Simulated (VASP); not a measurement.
A run of VASP 6.6.1:

Contents of POSCAR:

```
CaO
1.0
    0.0000000000      2.4065000000      2.4065000000
    2.4065000000      0.0000000000      2.4065000000
    2.4065000000      2.4065000000      0.0000000000
Ca O
1 1
Direct
    0.0000000000      0.0000000000      0.0000000000
    0.5000000000      0.5000000000      0.5000000000
```

INCAR.step1

```
PREC = Accurate ; ENCUT = 1100
ISMEAR = -1 ; SIGMA = 0.02
LREAL = False ; LASPH = True
NELM = 120 ; NBANDS = 15
GGA = PE ; ALGO = Normal
EDIFF = 1E-5 ; LWAVE = True
LCHARG = False ; GGA_COMPAT = False
```

Contents of INCAR.step2:

```
PREC = Accurate ; ENCUT = 1100
EDIFF = 1E-8 ; ISMEAR = -1
SIGMA = 0.02 ; LREAL = False
LASPH = True ; NELM = 120
ALGO = Normal ; ISIF = 2
LWAVE = False ; LCHARG = False
METAGGA = R2SCAN ; LMIXTAU = True
LEFG = True ; NBANDS = 15
ISTART = 1 ; GGA_COMPAT = False
```

KPOINTS

```
regular mesh
0
Gamma
  9 9 9
```

Potentials or basis: VASP PAW PBE potentials, release 64 (Ca_sv, O_h).

The run is started by

```sh
$ cat potpaw_PBE.64/Ca_sv/POTCAR potpaw_PBE.64/O_h/POTCAR > POTCAR
$ cp INCAR.step1 INCAR
$ mpirun -np 1 vasp_std > vasp.out
$ cp INCAR.step2 INCAR
$ mpirun -np 1 vasp_std > vasp.out
```

Hardware: 1 thread of Intel(R) Xeon(R) 6975P-C (Granite Rapids), on a shared host.

Estimate the wall time of this run.

Run time: 2.7 min on 1 thread of Intel(R) Xeon(R) 6975P-C (Granite Rapids) (shared host), peak memory 0.29 GiB. Counts: k points 35.
